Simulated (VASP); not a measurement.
Wanted: the native input for a VASP 6.6.1 run.

* Task: single point
* Functional: PBE
* Potentials or basis: VASP PAW PBE potentials, release 64 (Sn_d, O, S)
* Cutoff: 520 eV
* k mesh: 12 × 12 × 1
* Occupations: fermi-dirac, width 0.02 eV
* Spin: no spin polarisation
* Dipole correction: yes
* Further INCAR settings: ALGO = Normal; EDIFF = 1e-07; NBANDS = 20

The structure of SnSO lies in POSCAR:

```
SnSO
1.0
    3.3415880801      0.0000000000      0.0000000000
   -1.6707940400      2.8939001663      0.0000000000
    0.0000000000      0.0000000000     29.1107887816
Sn O S
1 1 1
Direct
    0.0000000000      0.0000000000      0.3159691624
    0.3333333333      0.6666666667      0.3489072355
    0.6666666667      0.3333333333      0.2626147877
```

This cell differs from its parent crystal: strain -2.5%.

One way to write it, as run:

INCAR

```
SYSTEM = SnSO
ALGO     = Normal         ! electronic algorithm
DIPOL    = 0.5 0.5 0.309
EDIFF    = 1E-7           ! SCF threshold, eV
ENCUT    = 520            ! plane-wave cutoff, eV
GGA      = PE             ! functional
IDIPOL   = 3            
ISIF     = 2              ! what is computed and relaxed
ISMEAR   = -1             ! smearing method
LASPH    = .TRUE.         ! aspherical terms in the spheres
LCHARG   = .FALSE.        ! write CHGCAR
LDIPOL   = .TRUE.       
LREAL    = .FALSE.        ! projectors in reciprocal space
LWAVE    = .FALSE.        ! write WAVECAR
NBANDS   = 20             ! bands
NELM     = 60             ! most SCF steps
PREC     = Accurate       ! precision mode
SIGMA    = 0.02           ! smearing width, eV
```

KPOINTS

```
k-points
0
G
  12 12 1
  0 0 0
```

Potentials or basis: VASP PAW PBE potentials, release 64 (Sn_d, O, S).

Launch:

```bash
$ cat potpaw_PBE.64/Sn_d/POTCAR potpaw_PBE.64/O/POTCAR potpaw_PBE.64/S/POTCAR > POTCAR
$ mpirun -np 1 vasp_std > vasp.out
```

It gave:

```yaml
Largest_force: 0.492 eV/Å
Band_gap_on_the_k_mesh: 0.68 eV
```

Caveat: the cell differs from its parent crystal (strain -2.5%); semilocal functionals underestimate gaps, and a narrow one can read as zero; spin-orbit coupling is left out, which moves the levels of the heavy elements.

Run time: 2.1 min on 1 thread of Intel(R) Xeon(R) 6975P-C (Granite Rapids), on a shared host, peak memory 0.46 GiB.
